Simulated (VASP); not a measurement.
# Te2Pd in VASP: further runs

The runs below take Te2Pd through single point, with r2SCAN, PBE.

All numbers are computed with VASP 6.6.1; they aren't measurements. Logs are shortened: lines on timing, memory, paths and dates and some standing lists are left out, and cuts for length are marked.

## 1. The cell of the first run

The cell holds a slab with vacuum, 3 atoms: a = 3.988 Å, b = 3.988 Å, c = 30.618 Å, α = 90.00°, β = 90.00°, γ = 120.00°.

## 2. Single point, r2SCAN

POSCAR reads:

```
Te2Pd
1.0
    3.9875891436      0.0000000000      0.0000000000
   -1.9937945718      3.4533534982      0.0000000000
    0.0000000000      0.0000000000     30.6184551592
Pd Te
1 2
Direct
    0.0000000000      0.0000000000      0.2939403687
    0.3333333333      0.6666666667      0.3393655954
    0.6666666667      0.3333333333      0.2485151420
```

INCAR.step1 reads:

```
SYSTEM = Te2Pd
  ALGO = Normal
  DIPOL = 0.5 0.5 0.294
  EDIFF = 1E-5
  ENCUT = 440
  GGA = PE
  GGA_COMPAT = .False.
  IDIPOL = 3
  ISMEAR = 0
  LASPH = .True.
  LCHARG = .False.
  LDIPOL = .True.
  LREAL = .False.
  LWAVE = .True.
  NBANDS = 18
  NELM = 120
  NELMDL = -8
  PREC = Accurate
  SIGMA = 0.01
```

INCAR.step2 reads:

```
SYSTEM = Te2Pd
  ALGO = Normal
  DIPOL = 0.5 0.5 0.294
  EDIFF = 1E-6
  ENCUT = 440
  GGA_COMPAT = .False.
  IDIPOL = 3
  ISIF = 2
  ISMEAR = 0
  ISTART = 1
  LASPH = .True.
  LCHARG = .False.
  LDIPOL = .True.
  LMIXTAU = .True.
  LREAL = .False.
  LWAVE = .False.
  METAGGA = R2SCAN
  NBANDS = 18
  NELM = 120
  PREC = Accurate
  SIGMA = 0.01
```

KPOINTS reads:

```
k-points
0
Gamma
  6 6 1
  0 0 0
```

Potentials or basis: VASP PAW PBE potentials, release 64 (Pd, Te).

The run is started by

```
$ cat potpaw_PBE.64/Pd/POTCAR potpaw_PBE.64/Te/POTCAR > POTCAR
$ cp INCAR.step1 INCAR
$ mpirun -np 1 vasp_std > vasp.out
$ cp INCAR.step2 INCAR
$ mpirun -np 1 vasp_std > vasp.out
```

OUTCAR:

```text
SYSTEM = Te2Pd
   EDIFF = 1E-6
   ENCUT = 440
   ISIF = 2
   ISMEAR = 0
   ISTART = 1
   LASPH = .True.
   LREAL = .False.
   METAGGA = R2SCAN
   NELM = 120
   PREC = Accurate

 ion  position               nearest neighbor table
   1  0.000  0.000  0.294-   2 2.69   3 2.69   2 2.69   3 2.69   3 2.69   2 2.69
   2  0.333  0.667  0.339-   1 2.69   1 2.69   1 2.69   3 3.61   3 3.61   3 3.61
   3  0.667  0.333  0.249-   1 2.69   1 2.69   1 2.69   2 3.61   2 3.61   2 3.61

  LATTYP: Found a hexagonal cell.
 ALAT       =     3.9875891436
 C/A-ratio  =     7.6784377870

  Lattice vectors:

 A1 = (   3.9875891436,   0.0000000000,   0.0000000000)
 A2 = (  -1.9937945718,   3.4533534982,   0.0000000000)
 A3 = (   0.0000000000,   0.0000000000,  30.6184551592)

Analysis of symmetry for initial positions (statically):
=====================================================================
 Subroutine PRICEL returns:
 Original cell was already a primitive cell.

 Routine SETGRP: Setting up the symmetry group for a
 hexagonal supercell.

 Subroutine GETGRP returns: Found 12 space group operations
 (whereof  6 operations were pure point group operations)
 out of a pool of 24 trial point group operations.

The static configuration has the point symmetry C_3v.
 The point group associated with its full space group is D_3d.

Analysis of symmetry for dynamics (positions and initial velocities):
=====================================================================
 Subroutine PRICEL returns:
 Original cell was already a primitive cell.

 Routine SETGRP: Setting up the symmetry group for a
 hexagonal supercell.

 Subroutine GETGRP returns: Found 12 space group operations
 (whereof  6 operations were pure point group operations)
 out of a pool of 24 trial point group operations.

The dynamic configuration has the point symmetry C_3v.
 The point group associated with its full space group is D_3d.

 Subroutine INISYM returns: Found 12 space group operations
 (whereof  6 operations are pure point group operations),
 and found     1 'primitive' translations

----------------------------------------------------------------------------------------

                                     Primitive cell

  volume of cell :     421.6331

  direct lattice vectors                    reciprocal lattice vectors
     3.987589144  0.000000000  0.000000000     0.250778093  0.144786799  0.000000000
    -1.993794572  3.453353498  0.000000000     0.000000000  0.289573599  0.000000000
     0.000000000  0.000000000 30.618455159     0.000000000  0.000000000  0.032660041

  length of vectors
     3.987589144  3.987589144 30.618455159     0.289573599  0.289573599  0.032660041

  position of ions in fractional coordinates (direct lattice)
     0.000000000  0.000000000  0.293940369
     0.333333333  0.666666667  0.339365595
     0.666666667  0.333333333  0.248515142

  ion indices of the primitive-cell ions
   primitive index   ion index
                 1           1
                 2           2
                 3           3

----------------------------------------------------------------------------------------

 KPOINTS: k-points

Automatic generation of k-mesh.
 Grid dimensions read from file:
 generate k-points for:    6    6    1

 Generating k-lattice:

  Cartesian coordinates                     Fractional coordinates (reciprocal lattice)
     0.041796349  0.024131133  0.000000000     0.166666667 -0.000000000  0.000000000
     0.000000000  0.048262266  0.000000000     0.000000000  0.166666667  0.000000000
     0.000000000  0.000000000  0.032660041     0.000000000  0.000000000  1.000000000

  Length of vectors
     0.048262266  0.048262266  0.032660041

  Shift w.r.t. Gamma in fractional coordinates (k-lattice)
     0.000000000  0.000000000  0.000000000

 Subroutine IBZKPT returns following result:
 ===========================================

 Found      7 irreducible k-points:

 Following reciprocal coordinates:
            Coordinates               Weight
  0.000000  0.000000  0.000000      1.000000
  0.166667  0.000000  0.000000      6.000000
  0.333333  0.000000  0.000000      6.000000
  0.500000 -0.000000  0.000000      3.000000
  0.166667  0.166667  0.000000      6.000000
  0.333333  0.166667  0.000000     12.000000
  0.333333  0.333333  0.000000      2.000000
   k-points           NKPTS =      7   k-points in BZ     NKDIM =      7   number of bands    NBANDS=     18
   number of dos      NEDOS =    301   number of ions     NIONS =      3
   total plane-waves  NPLWV = 164640
   dimension x,y,z NGX =    28 NGY =   28 NGZ =  210
   dimension x,y,z NGXF=    56 NGYF=   56 NGZF=  420
   ions per type =               1   2
   NGX,Y,Z   is equivalent  to a cutoff of  11.67, 11.67, 11.40 a.u.
   NGXF,Y,Z  is equivalent  to a cutoff of  23.35, 23.35, 22.80 a.u.
 SYSTEM =  Te2Pd
   PREC   = accura    normal or accurate (medium, high low for compatibility)
   ISTART =      1    job   : 0-new  1-cont  2-samecut
   ICHARG =      0    charge: 1-file 2-atom 10-const
   ISPIN  =      1    spin polarized calculation?
   LNONCOLLINEAR =      F non collinear calculations
   LSORBIT =      F    spin-orbit coupling
   LASPH  =      T    aspherical Exc in radial PAW
   ENCUT  =  440.0 eV  32.34 Ry    5.69 a.u.   6.82  6.82 52.37*2*pi/ulx,y,z
   NELM   =    120;   NELMIN=  2; NELMDL=  0     # of ELM steps
   EDIFF  = 0.1E-05   stopping-criterion for ELM
   LREAL  =      F    real-space projection
   EDIFFG = 0.1E-04   stopping-criterion for IOM
   NSW    =      0    number of steps for IOM
   IBRION =     -1    ionic relax: 0-MD 1-quasi-New 2-CG
   NFREE  =      0    steps in history (QN), initial steepest desc. (CG)
   ISIF   =      2    stress and relaxation
   ISYM   =      2    0-nonsym 1-usesym 2-fastsym
   POTIM  = 0.5000    time-step for ionic-motion
   TEBEG  =    0.0;   TEEND  =   0.0 temperature during run
   PSTRESS=    0.0 pullay stress
   NELECT =      22.0000    total number of electrons
   NUPDOWN=      -1.0000    fix difference up-down
   EMIN   =  10.00;   EMAX   =-10.00  energy-range for DOS
   EFERMI =   0.00;   METHOD = LEGACY
   ISMEAR =     0;   SIGMA  =   0.01  broadening in eV -4-tet -1-fermi 0-gaus
   EFERMI_NEDOS =   21; number of points for ismear=-14 and -15
   IALGO  =     38    algorithm
   IMIX   =      4    mixing-type and parameters
     AMIX     =   0.40;   BMIX     =  1.00
     AMIX_MAG =   1.60;   BMIX_MAG =  1.00
  volume/ion in A,a.u.               =     140.54       948.44
  Fermi-wavevector in a.u.,A,eV,Ry     =   0.611746  1.156031  5.091744  0.374233
  Thomas-Fermi vector in A             =   1.667782
   LORBIT       =      0    0 simple, 1 ext, 2 COOP (PROOUT), +10 PAW based schemes
   METAGGA = R2SCAN    functional components
   LHFCALC =     F    Hartree Fock is set to
   AEXX    =    0.0000 exact exchange contribution
   IVDW    =     0    specifies the selected vdW correction
   LEPSILON=     F    determine dielectric tensor
   LRPA    =     F    only Hartree local field effects (RPA)
 non-spin polarized calculation
 Gauss-broadening in eV      SIGMA  =   0.01
  energy-cutoff  :      440.00
  volume of cell :      421.63
 maximum number of plane-waves:      8874
 NGX is ok and might be reduce to    28
   NGX = 13   NGY = 13   NGZ =105

 dipolmoment           0.000000      0.000000      0.000000 electrons x Angstroem

 number of electron      22.0000005 magnetization

 dipolmoment           0.000000      0.000000     -0.000000 electrons x Angstroem

 Free energy of the ion-electron system (eV)
  ---------------------------------------------------
  ext. energy  EPLUGINS =         0.00000000
  ---------------------------------------------------
  free energy    TOTEN  =       -74.52873881 eV

  energy without entropy =      -74.52873881  energy(sigma->0) =      -74.52873881

 E-fermi :  -2.5087     XC(G=0):  -2.2798

 val. band max:       -2.5809326346   @ k =   0.0000   0.0000   0.0000
 cond. band min:      -2.0017416450   @ k =   0.1667   0.0000   0.0000
 fundamental gap:      0.5791909896
 Fermi energy:        -2.5087333103

 k-point     1 :       0.0000    0.0000    0.0000
  band No.  band energies     occupation
      1     -15.7272      2.00000
      2     -13.9171      2.00000
      3      -7.8078      2.00000
      4      -7.7830      2.00000
      5      -7.7830      2.00000
      6      -6.3147      2.00000
[... 10 lines left out ...]
     17       2.4052      0.00000
     18       2.8557      0.00000

 k-point     2 :       0.1667    0.0000    0.0000
  band No.  band energies     occupation
      1     -15.4486      2.00000
      2     -13.8785      2.00000
      3      -7.8547      2.00000
      4      -7.6593      2.00000
      5      -7.5612      2.00000
      6      -6.5136      2.00000
[... 10 lines left out ...]
     17       2.8439      0.00000
     18       3.0505      0.00000

 k-point     3 :       0.3333    0.0000    0.0000
  band No.  band energies     occupation
      1     -14.7422      2.00000
      2     -13.8480      2.00000
      3      -7.9870      2.00000
      4      -7.4658      2.00000
      5      -7.3004      2.00000
      6      -6.8876      2.00000
[... 10 lines left out ...]
     17       3.6765      0.00000
     18       3.8343      0.00000

 k-point     4 :       0.5000   -0.0000    0.0000
  band No.  band energies     occupation
      1     -14.0926      2.00000
      2     -14.0445      2.00000
      3      -8.5417      2.00000
      4      -7.4343      2.00000
      5      -6.8961      2.00000
      6      -6.7571      2.00000
[... 10 lines left out ...]
     17       3.8873      0.00000
     18       5.1748      0.00000

 k-point     5 :       0.1667    0.1667    0.0000
  band No.  band energies     occupation
      1     -14.9531      2.00000
      2     -13.8384      2.00000
      3      -7.8199      2.00000
      4      -7.5803      2.00000
      5      -7.2178      2.00000
      6      -6.6814      2.00000
[... 10 lines left out ...]
     17       3.4761      0.00000
     18       3.6230      0.00000

 k-point     6 :       0.3333    0.1667    0.0000
  band No.  band energies     occupation
      1     -14.2601      2.00000
      2     -13.8788      2.00000
      3      -8.1398      2.00000
      4      -7.6186      2.00000
      5      -7.0132      2.00000
      6      -6.6800      2.00000
[... 10 lines left out ...]
     17       4.6074      0.00000
     18       4.7095      0.00000

 k-point     7 :       0.3333    0.3333    0.0000
  band No.  band energies     occupation
      1     -13.9394      2.00000
      2     -13.9394      2.00000
      3      -7.7070      2.00000
      4      -7.7070      2.00000
      5      -7.6119      2.00000
      6      -6.5739      2.00000
[... 10 lines left out ...]
     17       5.1280      0.00000
     18       5.6533      0.00000

------------------------ aborting loop because EDIFF is reached ----------------------------------------

 vacuum level on the upper side and lower side of the slab       (xc-potential included)        -0.003        -0.003

  FORCE on cell =-STRESS in cart. coord.  units (eV):
  Direction    XX          YY          ZZ          XY          YZ          ZX
  --------------------------------------------------------------------------------------
  -------------------------------------------------------------------------------------
  Total        0.0038353      0.0038353     -0.0015418      0.0000000      0.0000000      0.0000000
  in kB        0.0145738      0.0145738     -0.0058589      0.0000000      0.0000000      0.0000000
  external PRESSURE =       0.0077629 kB  Pullay stress =       0.0000000 kB

 VOLUME and BASIS-vectors are now :
 -----------------------------------------------------------------------------
  energy-cutoff  :      440.00
  volume of cell :      421.63
      direct lattice vectors                 reciprocal lattice vectors
     3.987589144  0.000000000  0.000000000     0.250778093  0.144786799  0.000000000
    -1.993794572  3.453353498  0.000000000     0.000000000  0.289573599  0.000000000
     0.000000000  0.000000000 30.618455159     0.000000000  0.000000000  0.032660041

 POSITION                                       TOTAL-FORCE (eV/Angst)
 -----------------------------------------------------------------------------------
      0.00000      0.00000      9.00000         0.000000      0.000000      0.000000
     -0.00000      2.30224     10.39085         0.000000      0.000000      0.005624
      1.99379      1.15112      7.60915        -0.000000     -0.000000     -0.005624
 -----------------------------------------------------------------------------------
    total drift:                               -0.000001      0.000000     -0.000022

  FREE ENERGIE OF THE ION-ELECTRON SYSTEM (eV)
  ---------------------------------------------------
  free  energy   TOTEN  =       -74.5287388119 eV

  energy  without entropy=      -74.5287388119  energy(sigma->0) =      -74.52873881

 vacuum level on the upper side and lower side of the slab         2.213         2.213
```

Wall time 3.5 min (1 thread of AMD EPYC 9R45 (Zen 5), shared host); peak memory 0.41 GiB.

What came out:

```yaml
Free_energy: -74.5287 eV
Largest_force: 0.006 eV/Å
Band_gap_on_the_k_mesh: 0.58 eV, indirect (least direct gap 0.96 eV)
```

Forces on the atoms (eV/Å):
```
Pd   0.000  0.000  0.000
Te   0.000  0.000  0.006
Te   0.000  0.000 -0.006
```

Levels at points of the mesh, in eV from the valence-band top:
```
           k point  band 7  band 8  band 9  band 10  band 11  band 12  band 13  band 14  band 15  band 16
(0.00, 0.00, 0.00)   -3.73   -2.15   -0.75     0.00     0.00     1.80     1.80     4.50     4.56     4.92
(0.50, 0.00, 0.00)   -3.48   -3.37   -2.83    -2.15    -1.79     1.14     1.57     3.96     5.53     6.39
```

Caveat: the PAW data sets were made with another functional, which shifts forces and pressure a little; spin-orbit coupling is left out, which moves the levels of the heavy elements.

## 3. Single point, r2SCAN

POSCAR is that of step 2.

INCAR.step1 reads:

```
PREC     = Accurate       # precision mode
ENCUT    = 440            # plane-wave cutoff, eV
ISMEAR   = 0              # smearing method
SIGMA    = 0.01           # smearing width, eV
LREAL    = F              # projectors in reciprocal space
LASPH    = T              # aspherical terms in the spheres
NELM     = 120            # most SCF steps
LDIPOL   = T            
IDIPOL   = 3            
DIPOL    = 0.5 0.5 0.294
NBANDS   = 18             # bands
GGA      = PE             # functional
ALGO     = Normal         # electronic algorithm
EDIFF    = 1E-5           # SCF threshold, eV
LWAVE    = T              # write WAVECAR
LCHARG   = F              # write CHGCAR
GGA_COMPAT= F            
NELMDL   = -8
```

INCAR.step2 reads:

```
PREC     = Accurate       # precision mode
ENCUT    = 440            # plane-wave cutoff, eV
EDIFF    = 1E-6           # SCF threshold, eV
ISMEAR   = 0              # smearing method
SIGMA    = 0.01           # smearing width, eV
LREAL    = F              # projectors in reciprocal space
LASPH    = T              # aspherical terms in the spheres
NELM     = 120            # most SCF steps
ALGO     = Normal         # electronic algorithm
ISIF     = 2              # what is computed and relaxed
LWAVE    = F              # write WAVECAR
LCHARG   = F              # write CHGCAR
LDIPOL   = T            
IDIPOL   = 3            
DIPOL    = 0.5 0.5 0.294
METAGGA  = R2SCAN         # meta-GGA
LMIXTAU  = T            
NBANDS   = 18             # bands
ISTART   = 1            
GGA_COMPAT= F
```

KPOINTS reads:

```
regular mesh
0
Gamma
  6 6 1
```

Potentials or basis: VASP PAW PBE potentials, release 64 (Pd, Te).

The run is started by

```
$ cat potpaw_PBE.64/Pd/POTCAR potpaw_PBE.64/Te/POTCAR > POTCAR
$ cp INCAR.step1 INCAR
$ mpirun -np 1 vasp_std > vasp.out
$ cp INCAR.step2 INCAR
$ mpirun -np 1 vasp_std > vasp.out
```

OUTCAR:

```text
PREC = Accurate
   ENCUT = 440
   EDIFF = 1E-6
   ISMEAR = 0
   LREAL = F
   LASPH = T
   NELM = 120
   ISIF = 2
   METAGGA = R2SCAN
   ISTART = 1

 ion  position               nearest neighbor table
   1  0.000  0.000  0.294-   2 2.69   3 2.69   2 2.69   3 2.69   3 2.69   2 2.69
   2  0.333  0.667  0.339-   1 2.69   1 2.69   1 2.69   3 3.61   3 3.61   3 3.61
   3  0.667  0.333  0.249-   1 2.69   1 2.69   1 2.69   2 3.61   2 3.61   2 3.61

  LATTYP: Found a hexagonal cell.
 ALAT       =     3.9875891436
 C/A-ratio  =     7.6784377870

[... 330 lines left out ...]
  Direction    XX          YY          ZZ          XY          YZ          ZX
  --------------------------------------------------------------------------------------
  -------------------------------------------------------------------------------------
  Total        0.0038353      0.0038353     -0.0015418      0.0000000      0.0000000      0.0000000
  in kB        0.0145738      0.0145738     -0.0058589      0.0000000      0.0000000      0.0000000
  external PRESSURE =       0.0077629 kB  Pullay stress =       0.0000000 kB

 VOLUME and BASIS-vectors are now :
 -----------------------------------------------------------------------------
  energy-cutoff  :      440.00
  volume of cell :      421.63
      direct lattice vectors                 reciprocal lattice vectors
     3.987589144  0.000000000  0.000000000     0.250778093  0.144786799  0.000000000
    -1.993794572  3.453353498  0.000000000     0.000000000  0.289573599  0.000000000
     0.000000000  0.000000000 30.618455159     0.000000000  0.000000000  0.032660041

 POSITION                                       TOTAL-FORCE (eV/Angst)
 -----------------------------------------------------------------------------------
      0.00000      0.00000      9.00000         0.000000      0.000000      0.000000
     -0.00000      2.30224     10.39085         0.000000      0.000000      0.005624
      1.99379      1.15112      7.60915        -0.000000     -0.000000     -0.005624
 -----------------------------------------------------------------------------------
    total drift:                               -0.000001      0.000000     -0.000022

  FREE ENERGIE OF THE ION-ELECTRON SYSTEM (eV)
  ---------------------------------------------------
  free  energy   TOTEN  =       -74.5287388119 eV

  energy  without entropy=      -74.5287388119  energy(sigma->0) =      -74.52873881

 vacuum level on the upper side and lower side of the slab         2.213         2.213
```

Wall time 3.7 min (1 thread of AMD EPYC 9R45 (Zen 5), shared host); peak memory 0.41 GiB.

What came out:

```yaml
Free_energy: -74.5287 eV
Largest_force: 0.006 eV/Å
Band_gap_on_the_k_mesh: 0.58 eV, indirect (least direct gap 0.96 eV)
```

Forces on the atoms (eV/Å):
```
Pd   0.000  0.000  0.000
Te   0.000  0.000  0.006
Te   0.000  0.000 -0.006
```

Caveat: the PAW data sets were made with another functional, which shifts forces and pressure a little; spin-orbit coupling is left out, which moves the levels of the heavy elements.

## 4. Single point, PBE, non-collinear spin, zero start, spin-orbit coupling

INCAR reads:

```
  PREC = Accurate
  ENCUT = 400
  EDIFF = 1E-6
  ISMEAR = 0
  SIGMA = 0.01
  LREAL = F
  LASPH = T
  NELM = 200
  ALGO = Normal
  ISIF = 2
  LWAVE = F
  LCHARG = F
  MAGMOM = 0 0 0 0 0 0 0 0 0
  LORBIT = 11
  LSORBIT = T
  GGA_COMPAT = F
  LORBMOM = T
  LMAXMIX = 4
  LDIPOL = T
  IDIPOL = 3
  DIPOL = 0.5 0.5 0.294
  GGA = PE
  NBANDS = 35
  NELMDL = -8
```

KPOINTS is that of step 3.

POSCAR is that of step 3.

The run is started by

```
$ cat potpaw_PBE.64/Pd/POTCAR potpaw_PBE.64/Te/POTCAR > POTCAR
$ mpirun -np 1 vasp_ncl > vasp.out
```

Wall time 3.6 min (1 thread of AMD EPYC 9R45 (Zen 5), shared host); peak memory 0.93 GiB.

Results (log left out):

```yaml
Free_energy: -12.4604 eV
Largest_force: 0.099 eV/Å
Net_moment: 0.00 μB per cell
Valence_electrons_inside_the_program's_atomic_spheres: Pd 9.55; Te 3.33
```

Forces in eV/Å, atoms in the order of the input:
```
Pd   0.000  0.000  0.000
Te   0.000  0.000  0.099
Te   0.000  0.000 -0.099
```

Moments on the atoms (μB; x, y, z):
```
Pd  0.00 0.00 0.00
Te  0.00 0.00 0.00
Te  0.00 0.00 0.00
```
